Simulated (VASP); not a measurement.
# InAs (F-43m) in VASP: further runs, part 2 of 2

VASP 6.6.1. Earlier steps stand in the parts before.

**3. Relaxation of cell and atoms, LDA, target pressure 25 GPa, at which the enthalpy is minimised**

This run uses another cell than the first one, of 22.47 Å³/atom.

Input file INCAR:

```
ALGO = Normal ; EDIFF = 1E-7
EDIFFG = -0.004 ; ENCUT = 500
GGA = CA ; GGA_COMPAT = False
IBRION = 2 ; ISIF = 3
ISMEAR = 0 ; LASPH = True
LCHARG = False ; LREAL = False
LWAVE = False ; NELM = 120
NELMIN = 4 ; NSW = 70
PREC = Accurate ; PSTRESS = 250.0
SIGMA = 0.02
```

Input file KPOINTS:

```
k-points
0
Gamma
  10 10 10
```

Input file POSCAR:

```
InAs
1.0
    0.0000000000      2.8218010232      2.8218010232
    2.8218010232      0.0000000000      2.8218010232
    2.8218010232      2.8218010232      0.0000000000
In As
1 1
Direct
    0.0000000000      0.0000000000      0.0000000000
    0.2500000000      0.2500000000      0.2500000000
```

Potentials or basis: VASP PAW LDA potentials, release 64 (In_d, As).

Started as:

```console
> cat potpaw_LDA.64/In_d/POTCAR potpaw_LDA.64/As/POTCAR > POTCAR
> mpirun -np 1 vasp_std > vasp.out
```

OUTCAR:

```text
EDIFF = 1E-7
   EDIFFG = -0.004
   ENCUT = 500
   GGA = CA
   IBRION = 2
   ISIF = 3
   ISMEAR = 0
   LASPH = True
   LREAL = False
   NELM = 120
   NELMIN = 4
   NSW = 70
   PREC = Accurate
   PSTRESS = 250.0

 ion  position               nearest neighbor table
   1  0.000  0.000  0.000-   2 2.44   2 2.44   2 2.44   2 2.44
   2  0.250  0.250  0.250-   1 2.44   1 2.44   1 2.44   1 2.44

  LATTYP: Found a face centered cubic cell.
 ALAT       =     5.6436020464

  Lattice vectors:

 A1 = (   0.0000000000,   2.8218010232,   2.8218010232)
 A2 = (   2.8218010232,   0.0000000000,   2.8218010232)
 A3 = (   2.8218010232,   2.8218010232,   0.0000000000)

Analysis of symmetry for initial positions (statically):
=====================================================================
 Subroutine PRICEL returns:
 Original cell was already a primitive cell.

 Routine SETGRP: Setting up the symmetry group for a
 face centered cubic supercell.

 Subroutine GETGRP returns: Found 24 space group operations
 (whereof 24 operations were pure point group operations)
 out of a pool of 48 trial point group operations.

The static configuration has the point symmetry T_d .

Analysis of symmetry for dynamics (positions and initial velocities):
=====================================================================
 Subroutine PRICEL returns:
 Original cell was already a primitive cell.

 Routine SETGRP: Setting up the symmetry group for a
 face centered cubic supercell.

 Subroutine GETGRP returns: Found 24 space group operations
 (whereof 24 operations were pure point group operations)
 out of a pool of 48 trial point group operations.

The dynamic configuration has the point symmetry T_d .

 Subroutine INISYM returns: Found 24 space group operations
 (whereof 24 operations are pure point group operations),
 and found     1 'primitive' translations

[... 132 lines left out ...]
   NGX = 15   NGY = 15   NGZ = 15

--------------------------------------- Ionic step        1  -------------------------------------------

 number of electron      17.9999994 magnetization

 Free energy of the ion-electron system (eV)
  ---------------------------------------------------
  ext. energy  EPLUGINS =         0.00000000
  ---------------------------------------------------
  free energy    TOTEN  =        -8.53605032 eV

  energy without entropy =       -8.53605032  energy(sigma->0) =       -8.53605032

------------------------ aborting loop because EDIFF is reached ----------------------------------------

  FORCE on cell =-STRESS in cart. coord.  units (eV):
  Direction    XX          YY          ZZ          XY          YZ          ZX
  --------------------------------------------------------------------------------------
  -------------------------------------------------------------------------------------
  Total        5.3698156      5.3698156      5.3698156      0.0000000      0.0000000      0.0000000
  in kB      191.4523916    191.4523916    191.4523916      0.0000000      0.0000000      0.0000000
  external PRESSURE =     -58.5476084 kB  Pullay stress =     250.0000000 kB
[... 101 lines left out ...]
--------------------------------------- Ionic step        4  -------------------------------------------

 number of electron      18.0000007 magnetization

 Free energy of the ion-electron system (eV)
  ---------------------------------------------------
  ext. energy  EPLUGINS =         0.00000000
  ---------------------------------------------------
  free energy    TOTEN  =        -8.30251718 eV

  energy without entropy =       -8.30251718  energy(sigma->0) =       -8.30251718

 E-fermi :   7.3761     XC(G=0): -10.5075

 val. band max:        7.2787798456   @ k =   0.0000   0.0000   0.0000
 cond. band min:       8.1211392820   @ k =   0.0000   0.0000   0.0000
 fundamental gap:      0.8423594364
 Fermi energy:         7.3761188362

 k-point     1 :       0.0000    0.0000    0.0000
  band No.  band energies     occupation
      1      -7.8852      2.00000
      2      -7.8852      2.00000
      3      -7.8852      2.00000
      4      -7.6131      2.00000
      5      -7.6131      2.00000
      6      -6.5626      2.00000
      7       7.2788      2.00000
      8       7.2788      2.00000
      9       7.2788      2.00000
     10       8.1211      0.00000
     11      11.1169      0.00000
     12      11.1169      0.00000
     13      11.1169      0.00000
[... 354 lines left out ...]
  band No.  band energies     occupation
      1      -8.2318      2.00000
      2      -7.7490      2.00000
      3      -7.7409      2.00000
      4      -7.6890      2.00000
      5      -7.5753      2.00000
      6      -4.3019      2.00000
      7       1.4799      2.00000
      8       4.1059      2.00000
      9       4.4802      2.00000
     10       8.8773      0.00000
     11      10.0989      0.00000
     12      14.7678      0.00000
     13      15.5116      0.00000

 [... further k-points ...]

------------------------ aborting loop because EDIFF is reached ----------------------------------------

  FORCE on cell =-STRESS in cart. coord.  units (eV):
  Direction    XX          YY          ZZ          XY          YZ          ZX
  --------------------------------------------------------------------------------------
  -------------------------------------------------------------------------------------
  Total        6.7449784      6.7449784      6.7449784      0.0000000     -0.0000000     -0.0000000
  in kB      249.9507883    249.9507883    249.9507883      0.0000000     -0.0000000     -0.0000000
  external PRESSURE =      -0.0492117 kB  Pullay stress =     250.0000000 kB
[... 21 lines left out ...]
  energy  without entropy=       -8.3025171828  energy(sigma->0) =       -8.30251718

  enthalpy is  TOTEN    =        -1.5562108107 eV   P V=        6.7463063721

 reached required accuracy - stopping structural energy minimisation
```

OSZICAR:

```text
N       E                     dE             d eps       ncg     rms          rms(c)
DAV:   1     0.114897229347E+03    0.11490E+03   -0.84580E+03  1232   0.158E+03
DAV:   2    -0.723853877060E+00   -0.11562E+03   -0.11256E+03  1252   0.332E+02
DAV:   3    -0.875865998173E+01   -0.80348E+01   -0.79401E+01  1612   0.931E+01
[... 38 lines left out ...]
DAV:   2    -0.830254410732E+01    0.16293E-03   -0.34192E-04  1557   0.559E-01    0.308E-02
DAV:   3    -0.830251820633E+01    0.25901E-04   -0.71833E-05  1602   0.232E-01    0.220E-02
DAV:   4    -0.830251798064E+01    0.22569E-06   -0.41736E-06  1282   0.218E-02    0.165E-02
DAV:   5    -0.830251725019E+01    0.73046E-06   -0.57899E-07  1578   0.809E-03    0.697E-03
DAV:   6    -0.830251718276E+01    0.67420E-07   -0.57829E-08   771   0.392E-03
   4 F= -.15562108E+01 E0= -.15562108E+01  d E =-.321068E-01
```

Run time: 82 s. Hardware: 1 thread of Intel Xeon 8481C, shared host; peak memory 0.17 GiB.

What came out:

* Free energy: -8.3025 eV
* Relaxed volume: 21.62 Å³/atom
* Relaxed cell: a = 3.940 Å, b = 3.940 Å, c = 3.940 Å, α = 60.00°, β = 60.00°, γ = 60.00°
* Space group after relaxing (to 0.1 Å): F-43m (No. 216)
* Energy change on relaxing (the run minimises the enthalpy): +116.8 meV/atom
* Ionic steps: 4
* Pressure after relaxing: 25.0 GPa
* Band gap on the k mesh: 0.84 eV

Step by step:
```csv
step,energy change (eV),largest force (eV/Å),pressure (GPa),volume (Å³)
1,0.0000,0.0000,19.15,44.94
2,0.9258,0.0000,40.71,39.81
3,0.2264,0.0000,24.81,43.28
4,0.2335,0.0000,25.00,43.24
```

Final structure:
```
In As
1.0
     0.00000    2.78571    2.78571
     2.78571    0.00000    2.78571
     2.78571    2.78571    0.00000
In As
1 1
Direct
  0.00000 0.00000 0.00000
  0.25000 0.25000 0.25000
```

Levels at points of the mesh, in eV from the valence-band top:
```tsv
k point	band 5	band 6	band 7	band 8	band 9	band 10	band 11	band 12	band 13
(0.00, 0.00, 0.00)	-14.89	-13.84	0.00	0.00	0.00	0.84	3.84	3.84	3.84
(0.50, 0.00, 0.00)	-14.87	-11.41	-7.37	-1.44	-1.44	1.36	4.65	4.65	6.74
(0.50, 0.50, 0.00)	-14.84	-10.59	-7.17	-3.34	-3.34	0.93	1.83	10.76	10.90
```

Caveat: the cell is relaxed towards a set pressure, so the run minimises the enthalpy, not the energy; spin-orbit coupling is left out, which moves the levels of the heavy elements.

**4. Relaxation of cell and atoms, LDA, target pressure 18.75 GPa, at which the enthalpy is minimised**

This run uses another cell than the first one, of 22.47 Å³/atom.

Input file INCAR:

```
PREC = Accurate
ENCUT = 500
EDIFF = 1E-7
ISMEAR = 0
SIGMA = 0.02
LREAL = False
LASPH = True
NELM = 120
ALGO = Normal
ISIF = 3
LWAVE = False
LCHARG = False
GGA = CA
IBRION = 2
NSW = 70
EDIFFG = -0.004
PSTRESS = 187.5
GGA_COMPAT = False
NELMIN = 4
```

Input file KPOINTS:

```
regular mesh
0
Gamma
  10 10 10
```

POSCAR is that of step 3.

Started as:

```console
> cat potpaw_LDA.64/In_d/POTCAR potpaw_LDA.64/As/POTCAR > POTCAR
> mpirun -np 1 vasp_std > vasp.out
```

Run time: 56 s. Hardware: 1 thread of Intel Xeon 8481C, shared host; peak memory 0.17 GiB.

The run converged. Its results:

```
Free energy                                                : -8.5512 eV
Relaxed volume                                             : 22.53 Å³/atom
Relaxed cell                                               : a = 3.994 Å, b = 3.994 Å, c = 3.994 Å, α = 60.00°, β = 60.00°, γ = 60.00°
Space group after relaxing (to 0.1 Å)                      : F-43m (No. 216)
Energy change on relaxing (the run minimises the enthalpy) : -7.6 meV/atom
Ionic steps                                                : 3
Pressure after relaxing                                    : 18.7 GPa
Band gap on the k mesh                                     : 0.64 eV
```

The path:
```tsv
step	energy change (eV)	largest force (eV/Å)	pressure (GPa)	volume (Å³)
1	0.0000	0.0000	19.15	44.94
2	-0.0419	0.0000	18.04	45.30
3	-0.0152	0.0000	18.74	45.07
```

Final structure:
```cif
data_structure
_symmetry_space_group_name_H-M 'P 1'
_symmetry_Int_Tables_number 1
_cell_length_a 3.9944
_cell_length_b 3.9944
_cell_length_c 3.9944
_cell_angle_alpha 60.000
_cell_angle_beta 60.000
_cell_angle_gamma 60.000
_cell_volume 45.07
loop_
_atom_site_label
_atom_site_type_symbol
_atom_site_fract_x
_atom_site_fract_y
_atom_site_fract_z
_atom_site_occupancy
In1 In 0.00000 0.00000 0.00000 1
As1 As 0.25000 0.25000 0.25000 1
```

Levels at points of the mesh, in eV from the valence-band top:
```tsv
k point	band 6	band 7	band 8	band 9	band 10	band 11	band 12	band 13
(0.00, 0.00, 0.00)	-13.47	0.00	0.00	0.00	0.64	3.85	3.85	3.85
(0.50, 0.00, 0.00)	-11.22	-7.07	-1.36	-1.36	1.26	4.66	4.66	6.76
(0.50, 0.50, 0.00)	-10.44	-6.93	-3.15	-3.15	1.02	1.88	10.44	10.60
```

Caveat: the cell is relaxed towards a set pressure, so the run minimises the enthalpy, not the energy; semilocal functionals underestimate gaps, and a narrow one can read as zero; spin-orbit coupling is left out, which moves the levels of the heavy elements. A k mesh can miss the band edges.

**5. Summary**

| cell | smearing | gap on the mesh (eV) | pressure (GPa) |
| --- | --- | --- | --- |
| relaxed to 3 GPa from a = 4.123 Å, angles 60.0°, 2 atoms | gaussian 0.01 eV | none | 3.0 |
| relaxed to 25 GPa from a = 3.991 Å, angles 60.0°, 2 atoms | gaussian 0.02 eV | 0.84 | 25.0 |
| relaxed to 18.75 GPa from a = 3.991 Å, angles 60.0°, 2 atoms | gaussian 0.02 eV | 0.64 | 18.7 |

Alike in all rows: task relaxation of cell and atoms; level LDA; potentials or basis VASP PAW LDA potentials, release 64 (In_d, As); no spin polarisation; k mesh 10 × 10 × 10; cutoff (eV) 500.

Caveats: the cell is relaxed towards a set pressure, so the run minimises the enthalpy, not the energy; spin-orbit coupling is left out, which moves the levels of the heavy elements; semilocal functionals underestimate gaps, and a narrow one can read as zero (at least some runs).

Total energies depend on the potentials used, so only differences within one code and one set of settings carry meaning.

The gap in the log of VASP goes by the Fermi energy; the results here count the filled bands.